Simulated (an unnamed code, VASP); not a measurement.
# Two plane-wave programs on AlGa3N4

```
CELL_PARAMETERS angstrom
4.36348 0.00000 0.00000
0.00000 4.46758 0.00000
0.00000 0.00000 4.46758
ATOMIC_POSITIONS crystal
Al 0.00000 0.00000 0.00000
Ga 0.44471 0.50000 0.00000
Ga 0.55529 0.00000 0.50000
Ga 0.00000 0.50000 0.50000
N 0.75505 0.73798 0.22789
N 0.75505 0.26202 0.77211
N 0.24495 0.77211 0.73798
N 0.24495 0.22789 0.26202
```

Change from the starting cell: mode 4 frozen in at -0.247 Å, normal strain along x -0.0233.

Alike in both runs: task single point; functional PBEsol; k mesh 6 × 6 × 6; occupations gaussian, width 0.05 eV; no spin polarisation.

|  | VASP | unnamed code |
| --- | --- | --- |
| version | VASP 6.6.1 | unnamed code |
| potentials or method | VASP PAW PBE potentials, release 64 (Al, Ga_d, N) | scalar-relativistic, plane waves, PAW |
| plane-wave cutoff (eV) | 520 | 520 |
| valence electrons in the cell | 62 | 62 |

```csv
,VASP,unnamed code,unnamed code less VASP
gap on the k mesh at the Fermi level (eV),2.31,2.29,-0.014
least direct gap on the mesh (eV),2.31,2.29,-0.014
pressure (GPa),3.8,4.0,+0.14
rms of the force components (eV/Å),0.613,0.611,-0.0017
```

VASP's potentials were made for PBE, not for PBEsol, and the unnamed code warns of the same on its side. Atom by atom the forces differ by 0.008 eV/Å (rms over components). The unnamed code's warnings: structure snapped to symmetry.

Cost of the runs:

- unnamed code: 21 s of wall time on 2 threads of an Arm Neoverse N1, started by `dft run input.yaml --threads 2 --pin off --max-ram 4096MiB --backend cpu --events-out ev --progress --plain --runs-dir out`.

Each time is that of a single run on a host shared with other jobs, which can slow it. A time includes anything else that the run computed. The unnamed code was a development build.
